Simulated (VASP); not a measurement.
# HgTe (C2/c) in VASP: a series of runs

The runs below take HgTe through single point, with PBE.

Everything below comes from runs of VASP 6.6.1. Logs are shortened: lines on timing, memory, paths and dates and some standing lists are left out, and cuts for length are marked.

### Step 1. The cell of the first run

The structure is monoclinic, space group C2/c (No. 15). The conventional cell has a = 5.934 Å, b = 6.957 Å, c = 5.879 Å, α = 90.00°, β = 91.72°, γ = 90.00°. Within 4.0 Å of Hg (site symmetry 2) lie 6 Te at 3.00 to 3.90 Å and 2 Hg at 3.76 Å. Within 4.8 Å of Te (site symmetry 2) lie 6 Hg at 3.00 to 3.90 Å and 12 Te at 4.12 to 4.78 Å.

### Step 2. Single point, PBE (strain -0.0300 x Voigt [0, 0, 0, 0, 1, 0])

File INCAR:

```
PREC = Accurate
ENCUT = 520
EDIFF = 1E-6
ISMEAR = 0
SIGMA = 0.15
LREAL = False
LASPH = True
NELM = 80
ALGO = Normal
ISIF = 2
LWAVE = False
LCHARG = False
GGA = PE
NBANDS = 26
```

File KPOINTS:

```
regular mesh
0
Gamma
  10 10 8
```

File POSCAR:

```
HgTe
1.0
    2.9664296394     -3.4783879297     -0.0444964446
    2.9664296394      3.4783879297     -0.0444964446
   -0.0881726526      0.0000000000      5.8781768394
Hg Te
2 2
Direct
    0.3319444959      0.6680555041      0.7500000000
    0.6680555041      0.3319444959      0.2500000000
    0.7707545029      0.2292454971      0.7500000000
    0.2292454971      0.7707545029      0.2500000000
```

Potentials or basis: VASP PAW PBE potentials, release 64 (Hg, Te).

Run with:

```
$ cat potpaw_PBE.64/Hg/POTCAR potpaw_PBE.64/Te/POTCAR > POTCAR
$ mpirun -np 1 vasp_std > vasp.out
```

OUTCAR:

```text
PREC = Accurate
   ENCUT = 520
   EDIFF = 1E-6
   ISMEAR = 0
   LREAL = False
   LASPH = True
   NELM = 80
   ISIF = 2
   GGA = PE

 ion  position               nearest neighbor table
   1  0.332  0.668  0.750-   3 3.00   3 3.00   4 3.03   4 3.03   3 3.05   2 3.76   2 3.76
   2  0.668  0.332  0.250-   4 3.00   4 3.00   3 3.03   3 3.03   4 3.05   1 3.76   1 3.76
   3  0.771  0.229  0.750-   1 3.00   1 3.00   2 3.03   2 3.03   1 3.05
   4  0.229  0.771  0.250-   2 3.00   2 3.00   1 3.03   1 3.03   2 3.05

  LATTYP: Found a base centered monoclinic cell.
 ALAT       =     5.9335266879
 B/A-ratio  =     1.1724521057
 C/A-ratio  =     0.9907831221
 COS(beta)  =    -0.0299932515

  Lattice vectors:

 A1 = (   2.9664296394,  -3.4783879297,  -0.0444964446)
 A2 = (   2.9664296394,   3.4783879297,  -0.0444964446)
 A3 = (  -0.0881726526,   0.0000000000,   5.8781768394)

Analysis of symmetry for initial positions (statically):
=====================================================================
 Subroutine PRICEL returns:
 Original cell was already a primitive cell.

 Routine SETGRP: Setting up the symmetry group for a
 base centered monoclinic supercell.

 Subroutine GETGRP returns: Found  4 space group operations
 (whereof  2 operations were pure point group operations)
 out of a pool of  4 trial point group operations.

The static configuration has the point symmetry S_2 .
 The point group associated with its full space group is C_2h.

Analysis of symmetry for dynamics (positions and initial velocities):
=====================================================================
 Subroutine PRICEL returns:
 Original cell was already a primitive cell.

 Routine SETGRP: Setting up the symmetry group for a
 base centered monoclinic supercell.

 Subroutine GETGRP returns: Found  4 space group operations
 (whereof  2 operations were pure point group operations)
 out of a pool of  4 trial point group operations.

The dynamic configuration has the point symmetry S_2 .
 The point group associated with its full space group is C_2h.

 Subroutine INISYM returns: Found  4 space group operations
 (whereof  2 operations are pure point group operations),
 and found     1 'primitive' translations

----------------------------------------------------------------------------------------

                                     Primitive cell

  volume of cell :     121.2794

  direct lattice vectors                    reciprocal lattice vectors
     2.966429639 -3.478387930 -0.044496445     0.168590726 -0.143744749  0.002528861
     2.966429639  3.478387930 -0.044496445     0.168590726  0.143744749  0.002528861
    -0.088172653  0.000000000  5.878176839     0.002552386  0.000000000  0.170159061

  length of vectors
     4.571746639  4.571746639  5.878838097     0.221566651  0.221566651  0.170178203

  position of ions in fractional coordinates (direct lattice)
     0.331944496  0.668055504  0.750000000
     0.668055504  0.331944496  0.250000000
     0.770754503  0.229245497  0.750000000
     0.229245497  0.770754503  0.250000000

  ion indices of the primitive-cell ions
   primitive index   ion index
                 1           1
                 2           2
                 3           3
                 4           4

----------------------------------------------------------------------------------------

 KPOINTS: regular mesh

Automatic generation of k-mesh.
 Grid dimensions read from file:
 generate k-points for:   10   10    8

 Generating k-lattice:

  Cartesian coordinates                     Fractional coordinates (reciprocal lattice)
     0.016859073 -0.014374475  0.000252886     0.100000000  0.000000000 -0.000000000
     0.016859073  0.014374475  0.000252886     0.000000000  0.100000000 -0.000000000
     0.000319048  0.000000000  0.021269883     0.000000000  0.000000000  0.125000000

  Length of vectors
     0.022156665  0.022156665  0.021272275

  Shift w.r.t. Gamma in fractional coordinates (k-lattice)
     0.000000000  0.000000000  0.000000000

 Subroutine IBZKPT returns following result:
 ===========================================

 Found    227 irreducible k-points:

 Following reciprocal coordinates:
            Coordinates               Weight
  0.000000  0.000000  0.000000      1.000000
  0.100000 -0.000000  0.000000      4.000000
  0.200000 -0.000000  0.000000      4.000000
  0.300000 -0.000000 -0.000000      4.000000
  0.400000 -0.000000 -0.000000      4.000000
  0.500000 -0.000000  0.000000      2.000000
[... 16 lines left out ...]
  0.300000  0.300000  0.000000      2.000000
  0.400000  0.300000  0.000000      4.000000
 [... further k-points ...]
   k-points           NKPTS =    227   k-points in BZ     NKDIM =    227   number of bands    NBANDS=     26
   number of dos      NEDOS =    301   number of ions     NIONS =      4
   total plane-waves  NPLWV =  62208
   dimension x,y,z NGX =    36 NGY =   36 NGZ =   48
   dimension x,y,z NGXF=    72 NGYF=   72 NGZF=   96
   ions per type =               2   2
   NGX,Y,Z   is equivalent  to a cutoff of  13.09, 13.09, 13.57 a.u.
   NGXF,Y,Z  is equivalent  to a cutoff of  26.18, 26.18, 27.15 a.u.
 SYSTEM =  unknown system
   PREC   = accura    normal or accurate (medium, high low for compatibility)
   ISTART =      0    job   : 0-new  1-cont  2-samecut
   ICHARG =      2    charge: 1-file 2-atom 10-const
   ISPIN  =      1    spin polarized calculation?
   LNONCOLLINEAR =      F non collinear calculations
   LSORBIT =      F    spin-orbit coupling
   LASPH  =      T    aspherical Exc in radial PAW
   ENCUT  =  520.0 eV  38.22 Ry    6.18 a.u.   8.50  8.50 10.93*2*pi/ulx,y,z
   NELM   =     80;   NELMIN=  2; NELMDL= -5     # of ELM steps
   EDIFF  = 0.1E-05   stopping-criterion for ELM
   LREAL  =      F    real-space projection
   EDIFFG = 0.1E-04   stopping-criterion for IOM
   NSW    =      0    number of steps for IOM
   IBRION =     -1    ionic relax: 0-MD 1-quasi-New 2-CG
   NFREE  =      0    steps in history (QN), initial steepest desc. (CG)
   ISIF   =      2    stress and relaxation
   ISYM   =      2    0-nonsym 1-usesym 2-fastsym
   POTIM  = 0.5000    time-step for ionic-motion
   TEBEG  =    0.0;   TEEND  =   0.0 temperature during run
   PSTRESS=    0.0 pullay stress
   NELECT =      36.0000    total number of electrons
   NUPDOWN=      -1.0000    fix difference up-down
   EMIN   =  10.00;   EMAX   =-10.00  energy-range for DOS
   EFERMI =   0.00;   METHOD = LEGACY
   ISMEAR =     0;   SIGMA  =   0.15  broadening in eV -4-tet -1-fermi 0-gaus
   EFERMI_NEDOS =   21; number of points for ismear=-14 and -15
   IALGO  =     38    algorithm
   IMIX   =      4    mixing-type and parameters
     AMIX     =   0.40;   BMIX     =  1.00
     AMIX_MAG =   1.60;   BMIX_MAG =  1.00
  volume/ion in A,a.u.               =      30.32       204.61
  Fermi-wavevector in a.u.,A,eV,Ry     =   1.092060  2.063695 16.226253  1.192596
  Thomas-Fermi vector in A             =   2.228318
   LORBIT       =      0    0 simple, 1 ext, 2 COOP (PROOUT), +10 PAW based schemes
   GGA     = PE    functional components
   LHFCALC =     F    Hartree Fock is set to
   AEXX    =    0.0000 exact exchange contribution
   IVDW    =     0    specifies the selected vdW correction
   LEPSILON=     F    determine dielectric tensor
   LRPA    =     F    only Hartree local field effects (RPA)
 non-spin polarized calculation
 Gauss-broadening in eV      SIGMA  =   0.15
  energy-cutoff  :      520.00
  volume of cell :      121.28
 maximum number of plane-waves:      3290
 NGX is ok and might be reduce to    36
   NGX = 17   NGY = 17   NGZ = 21

 number of electron      36.0000001 magnetization

 Free energy of the ion-electron system (eV)
  ---------------------------------------------------
  ext. energy  EPLUGINS =         0.00000000
  ---------------------------------------------------
  free energy    TOTEN  =        -6.64459840 eV

  energy without entropy =       -6.62643515  energy(sigma->0) =       -6.63551677

 E-fermi :   3.7275     XC(G=0):  -9.5208

 val. band max:        3.7263039704   @ k =   0.3000   0.1000   0.2500
 cond. band min:       3.7279067945   @ k =   0.3000   0.3000   0.5000
 fundamental gap:      0.0016028241
 Fermi energy:         3.7275481528

 k-point     1 :       0.0000    0.0000    0.0000
  band No.  band energies     occupation
      1      -8.0238      2.00000
      2      -6.9855      2.00000
      3      -3.0210      2.00000
      4      -2.9012      2.00000
      5      -2.8907      2.00000
      6      -2.8744      2.00000
[... 18 lines left out ...]
     25      10.7408      0.00000
     26      11.1774      0.00000

 k-point     2 :       0.1000   -0.0000    0.0000
  band No.  band energies     occupation
      1      -7.9773      2.00000
      2      -6.9753      2.00000
      3      -3.0462      2.00000
      4      -2.9490      2.00000
      5      -2.8936      2.00000
      6      -2.8602      2.00000
[... 18 lines left out ...]
     25      10.7339      0.00000
     26      11.4015      0.00000

 k-point     3 :       0.2000   -0.0000    0.0000
  band No.  band energies     occupation
      1      -7.8436      2.00000
      2      -6.9563      2.00000
      3      -3.1049      2.00000
      4      -3.0125      2.00000
      5      -2.9087      2.00000
      6      -2.8617      2.00000
[... 18 lines left out ...]
     25      10.8528      0.00000
     26      11.0184      0.00000

 k-point     4 :       0.3000   -0.0000   -0.0000
  band No.  band energies     occupation
      1      -7.6414      2.00000
      2      -6.9607      2.00000
      3      -3.1702      2.00000
      4      -3.0760      2.00000
      5      -2.9360      2.00000
      6      -2.8845      2.00000
[... 18 lines left out ...]
     25      10.5968      0.00000
     26      10.9466      0.00000

 k-point     5 :       0.4000   -0.0000   -0.0000
  band No.  band energies     occupation
      1      -7.4054      2.00000
      2      -7.0297      2.00000
      3      -3.2198      2.00000
      4      -3.1302      2.00000
      5      -2.9648      2.00000
      6      -2.9032      2.00000
[... 18 lines left out ...]
     25      10.0382      0.00000
     26      10.6267      0.00000

 k-point     6 :       0.5000   -0.0000    0.0000
  band No.  band energies     occupation
      1      -7.1876      2.00000
      2      -7.1822      2.00000
      3      -3.2383      2.00000
      4      -3.1545      2.00000
      5      -2.9768      2.00000
      6      -2.9429      2.00000
[... 427 lines left out ...]
 k-point    21 :      -0.3000    0.2000    0.0000
  band No.  band energies     occupation
      1      -7.6657      2.00000
      2      -6.9711      2.00000
      3      -3.0596      2.00000
      4      -2.9223      2.00000
      5      -2.9090      2.00000
      6      -2.8835      2.00000
[... 18 lines left out ...]
     25       9.8552      0.00000
     26      11.6075      0.00000

 k-point    22 :      -0.2000    0.2000    0.0000
  band No.  band energies     occupation
      1      -7.7972      2.00000
      2      -6.9686      2.00000
      3      -3.0513      2.00000
      4      -2.9103      2.00000
      5      -2.8924      2.00000
      6      -2.8806      2.00000
[... 18 lines left out ...]
     25       9.8938      0.00000
     26      11.3567      0.00000

 k-point    23 :       0.3000    0.3000    0.0000
  band No.  band energies     occupation
      1      -7.2535      2.00000
      2      -7.0771      2.00000
      3      -3.1415      2.00000
      4      -3.1130      2.00000
      5      -3.0012      2.00000
      6      -2.8380      2.00000
[... 18 lines left out ...]
     25      10.3737      0.00000
     26      10.6101      0.00000

 k-point    24 :       0.4000    0.3000    0.0000
  band No.  band energies     occupation
      1      -7.1894      2.00000
      2      -7.1269      2.00000
      3      -3.0436      2.00000
      4      -3.0026      2.00000
      5      -2.9736      2.00000
      6      -2.8688      2.00000
[... 18 lines left out ...]
     25      10.8049      0.00000
     26      11.4960      0.00000

 [... further k-points ...]

------------------------ aborting loop because EDIFF is reached ----------------------------------------

  FORCE on cell =-STRESS in cart. coord.  units (eV):
  Direction    XX          YY          ZZ          XY          YZ          ZX
  --------------------------------------------------------------------------------------
  -------------------------------------------------------------------------------------
  Total        0.0910443      0.0136638      0.0775239      0.0000000      0.0000000      0.3185521
  in kB        1.2027524      0.1805076      1.0241402      0.0000000      0.0000000      4.2082740
  external PRESSURE =       0.8024667 kB  Pullay stress =       0.0000000 kB

 VOLUME and BASIS-vectors are now :
 -----------------------------------------------------------------------------
  energy-cutoff  :      520.00
  volume of cell :      121.28
      direct lattice vectors                 reciprocal lattice vectors
     2.966429639 -3.478387930 -0.044496445     0.168590726 -0.143744749  0.002528861
     2.966429639  3.478387930 -0.044496445     0.168590726  0.143744749  0.002528861
    -0.088172653  0.000000000  5.878176839     0.002552386  0.000000000  0.170159061

 POSITION                                       TOTAL-FORCE (eV/Angst)
 -----------------------------------------------------------------------------------
      2.90030      1.16912      4.36414        -0.000000     -0.000539      0.000000
      2.94439     -1.16912      1.42505        -0.000000      0.000539     -0.000000
      2.90030     -1.88358      4.36414        -0.000000     -0.008243      0.000000
      2.94439      1.88358      1.42505         0.000000      0.008243     -0.000000
 -----------------------------------------------------------------------------------
    total drift:                               -0.000000     -0.000000      0.000000

  FREE ENERGIE OF THE ION-ELECTRON SYSTEM (eV)
  ---------------------------------------------------
  free  energy   TOTEN  =        -6.6445984004 eV

  energy  without entropy=       -6.6264351467  energy(sigma->0) =       -6.63551677
```

It took 12 min on 1 thread of Intel Xeon 8259CL, shared host; peak memory 0.71 GiB.

What came out:

| Quantity | Value |
| --- | --- |
| Free energy | -6.6446 eV |
| Pressure | 0.1 GPa |
| Largest force | 0.008 eV/Å |
| Band gap on the k mesh | zero (bands 18 and 19 overlap by 2.11 eV) |

Forces in eV/Å, atoms in the order of the input:
```
Hg   0.000 -0.001  0.000
Hg   0.000  0.001  0.000
Te   0.000 -0.008  0.000
Te   0.000  0.008  0.000
```

Caveat: the cell differs from its parent crystal (strain -0.0300 x Voigt [0, 0, 0, 0, 1, 0]); spin-orbit coupling is left out, which moves the levels of the heavy elements.

### Step 3. Single point, PBE (strain +0.0150 x Voigt [0, 0, 0, 0, 1, 0])

File INCAR:

```
  ALGO = Normal
  EDIFF = 1E-7
  ENCUT = 520
  GGA = PE
  ISIF = 2
  ISMEAR = 0
  LASPH = T
  LCHARG = F
  LREAL = F
  LWAVE = F
  NBANDS = 26
  NELM = 100
  PREC = Accurate
  SIGMA = 0.15
```

File KPOINTS:

```
k-points
0
Gamma
  10 10 8
```

File POSCAR:

```
HgTe
1.0
    2.9664296394     -3.4783879297      0.0222482223
    2.9664296394      3.4783879297      0.0222482223
    0.0440863263      0.0000000000      5.8781768394
Hg Te
2 2
Direct
    0.3319444959      0.6680555041      0.7500000000
    0.6680555041      0.3319444959      0.2500000000
    0.7707545029      0.2292454971      0.7500000000
    0.2292454971      0.7707545029      0.2500000000
```

Potentials or basis: VASP PAW PBE potentials, release 64 (Hg, Te).

Run with:

```
$ cat potpaw_PBE.64/Hg/POTCAR potpaw_PBE.64/Te/POTCAR > POTCAR
$ mpirun -np 1 vasp_std > vasp.out
```

It took 11 min on 1 thread of Intel Xeon 8259CL, shared host; peak memory 0.71 GiB.

It converged, with:

- Free energy: -6.6482 eV
- Pressure: 0.1 GPa
- Largest force: 0.009 eV/Å
- Band gap on the k mesh: zero (bands 18 and 19 overlap by 2.16 eV)

Forces on the atoms (eV/Å):
```
Hg   0.000  0.000  0.000
Hg   0.000  0.000  0.000
Te   0.000 -0.009  0.000
Te   0.000  0.009  0.000
```

Stress tensor (GPa, compression positive):
```
 0.13  0.00 -0.21
 0.00  0.05  0.00
-0.21  0.00  0.11
```

Levels at points of the mesh, in eV from the Fermi level:
```csv
k point,band 15,band 16,band 17,band 18,band 19,band 20,band 21,band 22
"(0.00, 0.00, 0.00)",-2.50,-2.24,-0.88,-0.47,-0.42,-0.09,4.22,5.47
"(0.50, 0.00, 0.00)",-2.43,-1.88,-0.65,-0.62,1.54,2.61,3.32,4.50
"(0.50, 0.50, 0.00)",-2.24,-2.14,-1.78,-1.77,-1.60,-1.14,3.72,5.39
"(0.00, 0.00, 0.50)",-1.73,-1.73,-0.97,-0.97,1.47,1.47,4.92,4.92
"(0.50, 0.00, 0.50)",-0.78,-0.76,0.42,0.47,2.09,2.14,3.82,3.87
"(0.50, 0.50, 0.50)",-2.85,-2.85,-2.77,-2.77,2.16,2.16,5.39,5.39
```

Caveat: the cell differs from its parent crystal (strain +0.0150 x Voigt [0, 0, 0, 0, 1, 0]); spin-orbit coupling is left out, which moves the levels of the heavy elements.
